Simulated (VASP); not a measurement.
# Sr (I4_1/amd) in VASP: electric field gradients with r2SCAN

Aim: the electric field gradients of Sr with r2SCAN.

Everything below comes from runs of VASP 6.6.1. Logs are shortened: lines on timing, memory, paths and dates and some standing lists are left out, and cuts for length are marked.

### 1 The cell of the first run

The structure is tetragonal, space group I4_1/amd (No. 141). The conventional cell has a = 7.413 Å, b = 7.413 Å, c = 4.042 Å, α = 90.00°, β = 90.00°, γ = 90.00°. Within 5.0 Å of Sr (site symmetry -4m2) lie 10 Sr at 3.84 to 4.79 Å.

### 2 Electric field gradients, r2SCAN

POSCAR reads:

```
Sr
1.0
   -3.7063582770      3.7063582770      2.0208764669
    3.7063582770     -3.7063582770      2.0208764669
    3.7063582770      3.7063582770     -2.0208764669
Sr
2
Direct
    0.7500000000      0.2500000000      0.5000000000
    0.0000000000      0.0000000000      0.0000000000
```

INCAR.step1 reads:

```
SYSTEM = Sr
ALGO = Normal
EDIFF = 1E-4
ENCUT = 520
GGA = PE
ISMEAR = -1
LASPH = .True.
LCHARG = .False.
LREAL = .False.
LWAVE = .True.
NBANDS = 17
NELM = 100
PREC = Accurate
SIGMA = 0.05
```

INCAR.step2 reads:

```
SYSTEM = Sr
ALGO = Normal
EDIFF = 1E-8
ENCUT = 520
ISIF = 2
ISMEAR = -1
ISTART = 1
LASPH = .True.
LCHARG = .False.
LEFG = .True.
LMIXTAU = .True.
LREAL = .False.
LWAVE = .False.
METAGGA = R2SCAN
NBANDS = 17
NELM = 100
PREC = Accurate
SIGMA = 0.05
```

KPOINTS reads:

```
k-points
0
Gamma
  12 12 12
  0 0 0
```

Potentials or basis: VASP PAW PBE potentials, release 64 (Sr_sv).

Launch:

```sh
> cat potpaw_PBE.64/Sr_sv/POTCAR > POTCAR
> cp INCAR.step1 INCAR
> mpirun -np 1 vasp_std > vasp.out
> cp INCAR.step2 INCAR
> mpirun -np 1 vasp_std > vasp.out
```

OUTCAR:

```text
SYSTEM = Sr
   EDIFF = 1E-8
   ENCUT = 520
   ISIF = 2
   ISMEAR = -1
   ISTART = 1
   LASPH = .True.
   LREAL = .False.
   METAGGA = R2SCAN
   NELM = 100
   PREC = Accurate

 ion  position               nearest neighbor table
   1  0.750  0.250  0.500-   2 3.84   2 3.84   2 3.84   2 3.84   2 4.79   2 4.79   2 4.79   2 4.79

   2  0.000  0.000  0.000-   1 3.84   1 3.84   1 3.84   1 3.84   1 4.79   1 4.79   1 4.79   1 4.79

  LATTYP: Found a body centered tetragonal cell.
 ALAT       =     7.4127165540
 C/A-ratio  =     0.5452458494

  Lattice vectors:

 A1 = (  -3.7063582770,   3.7063582770,   2.0208764669)
 A2 = (   3.7063582770,  -3.7063582770,   2.0208764669)
 A3 = (   3.7063582770,   3.7063582770,  -2.0208764669)

Analysis of symmetry for initial positions (statically):
=====================================================================
 Subroutine PRICEL returns:
 Original cell was already a primitive cell.

 Routine SETGRP: Setting up the symmetry group for a
 body centered tetragonal supercell.

 Subroutine GETGRP returns: Found 16 space group operations
 (whereof  8 operations were pure point group operations)
 out of a pool of 16 trial point group operations.

The static configuration has the point symmetry D_2d.
 The point group associated with its full space group is D_4h.

Analysis of symmetry for dynamics (positions and initial velocities):
=====================================================================
 Subroutine PRICEL returns:
 Original cell was already a primitive cell.

 Routine SETGRP: Setting up the symmetry group for a
 body centered tetragonal supercell.

 Subroutine GETGRP returns: Found 16 space group operations
 (whereof  8 operations were pure point group operations)
 out of a pool of 16 trial point group operations.

The dynamic configuration has the point symmetry D_2d.
 The point group associated with its full space group is D_4h.

 Subroutine INISYM returns: Found 16 space group operations
 (whereof  8 operations are pure point group operations),
 and found     1 'primitive' translations

----------------------------------------------------------------------------------------

                                     Primitive cell

  volume of cell :     111.0439

  direct lattice vectors                    reciprocal lattice vectors
    -3.706358277  3.706358277  2.020876467     0.000000000  0.134903310  0.247417399
     3.706358277 -3.706358277  2.020876467     0.134903310  0.000000000  0.247417399
     3.706358277  3.706358277 -2.020876467     0.134903310  0.134903310  0.000000000

  length of vectors
     5.617661885  5.617661885  5.617661885     0.281805381  0.281805381  0.190782091

  position of ions in fractional coordinates (direct lattice)
     0.750000000  0.250000000  0.500000000
     0.000000000  0.000000000  0.000000000

  ion indices of the primitive-cell ions
   primitive index   ion index
                 1           1
                 2           2

----------------------------------------------------------------------------------------

 KPOINTS: k-points

Automatic generation of k-mesh.
 Grid dimensions read from file:
 generate k-points for:   12   12   12

 Generating k-lattice:

  Cartesian coordinates                     Fractional coordinates (reciprocal lattice)
     0.000000000  0.011241943  0.020618117     0.083333333  0.000000000 -0.000000000
     0.011241943  0.000000000  0.020618117     0.000000000  0.083333333 -0.000000000
     0.011241943  0.011241943  0.000000000     0.000000000  0.000000000  0.083333333

  Length of vectors
     0.023483782  0.023483782  0.015898508

  Shift w.r.t. Gamma in fractional coordinates (k-lattice)
     0.000000000  0.000000000  0.000000000

 Subroutine IBZKPT returns following result:
 ===========================================

 Found    163 irreducible k-points:

 Following reciprocal coordinates:
            Coordinates               Weight
  0.000000  0.000000  0.000000      1.000000
  0.083333 -0.000000  0.000000      8.000000
  0.166667  0.000000  0.000000      8.000000
  0.250000 -0.000000  0.000000      8.000000
  0.333333  0.000000  0.000000      8.000000
  0.416667 -0.000000  0.000000      8.000000
[... 16 lines left out ...]
  0.500000  0.166667  0.000000     16.000000
 -0.416667  0.166667 -0.000000     16.000000
 [... further k-points ...]
   k-points           NKPTS =    163   k-points in BZ     NKDIM =    163   number of bands    NBANDS=     17
   number of dos      NEDOS =    301   number of ions     NIONS =      2
   total plane-waves  NPLWV =  74088
   dimension x,y,z NGX =    42 NGY =   42 NGZ =   42
   dimension x,y,z NGXF=    84 NGYF=   84 NGZF=   84
   ions per type =               2
   NGX,Y,Z   is equivalent  to a cutoff of  12.43, 12.43, 12.43 a.u.
   NGXF,Y,Z  is equivalent  to a cutoff of  24.86, 24.86, 24.86 a.u.
 SYSTEM =  Sr
   PREC   = accura    normal or accurate (medium, high low for compatibility)
   ISTART =      1    job   : 0-new  1-cont  2-samecut
   ICHARG =      0    charge: 1-file 2-atom 10-const
   ISPIN  =      1    spin polarized calculation?
   LNONCOLLINEAR =      F non collinear calculations
   LSORBIT =      F    spin-orbit coupling
   LASPH  =      T    aspherical Exc in radial PAW
   ENCUT  =  520.0 eV  38.22 Ry    6.18 a.u.  10.45 10.45 10.45*2*pi/ulx,y,z
   NELM   =    100;   NELMIN=  2; NELMDL=  0     # of ELM steps
   EDIFF  = 0.1E-07   stopping-criterion for ELM
   LREAL  =      F    real-space projection
   EDIFFG = 0.1E-06   stopping-criterion for IOM
   NSW    =      0    number of steps for IOM
   IBRION =     -1    ionic relax: 0-MD 1-quasi-New 2-CG
   NFREE  =      0    steps in history (QN), initial steepest desc. (CG)
   ISIF   =      2    stress and relaxation
   ISYM   =      2    0-nonsym 1-usesym 2-fastsym
   POTIM  = 0.5000    time-step for ionic-motion
   TEBEG  =    0.0;   TEEND  =   0.0 temperature during run
   PSTRESS=    0.0 pullay stress
   NELECT =      20.0000    total number of electrons
   NUPDOWN=      -1.0000    fix difference up-down
   EMIN   =  10.00;   EMAX   =-10.00  energy-range for DOS
   EFERMI =   0.00;   METHOD = LEGACY
   ISMEAR =    -1;   SIGMA  =   0.05  broadening in eV -4-tet -1-fermi 0-gaus
   EFERMI_NEDOS =   21; number of points for ismear=-14 and -15
   IALGO  =     38    algorithm
   IMIX   =      4    mixing-type and parameters
     AMIX     =   0.40;   BMIX     =  1.00
     AMIX_MAG =   1.60;   BMIX_MAG =  1.00
  volume/ion in A,a.u.               =      55.52       374.68
  Fermi-wavevector in a.u.,A,eV,Ry     =   0.924528  1.747104 11.629602  0.854752
  Thomas-Fermi vector in A             =   2.050283
   LORBIT       =      0    0 simple, 1 ext, 2 COOP (PROOUT), +10 PAW based schemes
   METAGGA = R2SCAN    functional components
   LHFCALC =     F    Hartree Fock is set to
   AEXX    =    0.0000 exact exchange contribution
   IVDW    =     0    specifies the selected vdW correction
   LEPSILON=     F    determine dielectric tensor
   LRPA    =     F    only Hartree local field effects (RPA)
 non-spin polarized calculation
  energy-cutoff  :      520.00
  volume of cell :      111.04
 maximum number of plane-waves:      3035
 NGX is ok and might be reduce to    42

 number of electron      20.0000001 magnetization

 Free energy of the ion-electron system (eV)
  ---------------------------------------------------
  ext. energy  EPLUGINS =         0.00000000
  ---------------------------------------------------
  free energy    TOTEN  =       -29.71819644 eV

  energy without entropy =      -29.69010700  energy(sigma->0) =      -29.70415172

 E-fermi :   1.4292     XC(G=0):  -7.7262

 val. band max:        1.4252928166   @ k =   0.5000  -0.0000   0.0000
 cond. band min:       1.4335022940   @ k =   0.3333   0.1667   0.0000
 fundamental gap:      0.0082094774
 Fermi energy:         1.4292128625

 k-point     1 :       0.0000    0.0000    0.0000
  band No.  band energies     occupation
      1     -36.6996      2.00000
      2     -36.6608      2.00000
      3     -18.1637      2.00000
      4     -18.1637      2.00000
      5     -17.9510      2.00000
      6     -17.9479      2.00000
[... 9 lines left out ...]
     16       5.3304      0.00000
     17       5.3512      0.00000
[... 441 lines left out ...]
 k-point    24 :      -0.4167    0.1667   -0.0000
  band No.  band energies     occupation
      1     -36.6851      2.00000
      2     -36.6652      2.00000
      3     -18.1500      2.00000
      4     -18.0912      2.00000
      5     -18.0667      2.00000
      6     -18.0110      2.00000
[... 9 lines left out ...]
     16       4.3009      0.00000
     17       5.0615      0.00000

 [... further k-points ...]

------------------------ aborting loop because EDIFF is reached ----------------------------------------

  FORCE on cell =-STRESS in cart. coord.  units (eV):
  Direction    XX          YY          ZZ          XY          YZ          ZX
  --------------------------------------------------------------------------------------
  -------------------------------------------------------------------------------------
  Total        0.0543625      0.0543625     -0.0693261      0.0000000     -0.0000000      0.0000000
  in kB        0.7843604      0.7843604     -1.0002602      0.0000000     -0.0000000      0.0000000
  external PRESSURE =       0.1894869 kB  Pullay stress =       0.0000000 kB

 VOLUME and BASIS-vectors are now :
 -----------------------------------------------------------------------------
  energy-cutoff  :      520.00
  volume of cell :      111.04
      direct lattice vectors                 reciprocal lattice vectors
    -3.706358277  3.706358277  2.020876467     0.000000000  0.134903310  0.247417399
     3.706358277 -3.706358277  2.020876467     0.134903310  0.000000000  0.247417399
     3.706358277  3.706358277 -2.020876467     0.134903310  0.134903310  0.000000000

 POSITION                                       TOTAL-FORCE (eV/Angst)
 -----------------------------------------------------------------------------------
     -0.00000      3.70636      1.01044         0.000000     -0.000000     -0.000000
      0.00000      0.00000      0.00000        -0.000000      0.000000      0.000000
 -----------------------------------------------------------------------------------
    total drift:                               -0.000000     -0.000000      0.000000

  FREE ENERGIE OF THE ION-ELECTRON SYSTEM (eV)
  ---------------------------------------------------
  free  energy   TOTEN  =       -29.7181964409 eV

  energy  without entropy=      -29.6901070045  energy(sigma->0) =      -29.70415172

 Electric field gradients (V/A^2)
---------------------------------------------------------------------
 ion       V_xx      V_yy      V_zz      V_xy      V_xz      V_yz
---------------------------------------------------------------------
   1       0.115     0.115    -0.231     0.000     0.000     0.000
   2       0.115     0.115    -0.231     0.000     0.000     0.000
---------------------------------------------------------------------

 Electric field gradients after diagonalization (V/A^2)
 (convention: |V_zz| > |V_xx| > |V_yy|)
----------------------------------------------------------------------
 ion       V_xx      V_yy      V_zz     asymmetry (V_yy - V_xx)/ V_zz
----------------------------------------------------------------------
   1       0.115     0.115    -0.231       0.000
   2       0.115     0.115    -0.231       0.000
----------------------------------------------------------------------

           NMR quadrupolar parameters

 Cq : quadrupolar parameter    Cq=e*Q*V_zz/h
 eta: asymmetry parameters     (V_yy - V_xx)/ V_zz
 Q  : nuclear electric quadrupole moment in mb (millibarn)
----------------------------------------------------------------------
 ion       Cq(MHz)       eta       Q (mb)
----------------------------------------------------------------------
   1      -0.001       0.000       1.000
   2      -0.001       0.000       1.000
----------------------------------------------------------------------
```

Wall time 17 min (1 thread of Intel Xeon Platinum 8488C (Sapphire Rapids), shared host); peak memory 0.45 GiB.

What came out:

```yaml
Free_energy: -29.7182 eV
Pressure: 0.0 GPa
Band_gap_on_the_k_mesh: zero (bands 10 and 11 overlap by 0.77 eV)
Largest_electric_field_gradient_by_atom: Sr -0.23 V/Å²
```

Stress tensor (GPa, compression positive):
```
 0.08  0.00  0.00
 0.00  0.08  0.00
 0.00  0.00 -0.10
```

Levels at points of the mesh, in eV from the Fermi level:
```
           k point  band 7  band 8  band 9  band 10  band 11  band 12  band 13  band 14
(0.00, 0.00, 0.00)  -19.36  -19.36   -3.59    -0.33     0.95     1.41     2.05     2.83
(0.50, 0.00, 0.00)  -19.43  -19.35   -0.76    -0.15     0.00     1.33     1.61     2.01
(0.50, 0.50, 0.00)  -19.36  -19.36   -1.92    -1.92     1.31     1.31     1.86     1.86
(0.50, 0.50, 0.50)  -19.33  -19.33   -1.00    -1.00    -0.16    -0.16     2.01     2.01
```

Caveat: without QUAD_EFG the Cq values of the log hold for a quadrupole moment of 1 mb, not for the nuclei; the PAW data sets were made with another functional, which shifts forces and pressure a little.
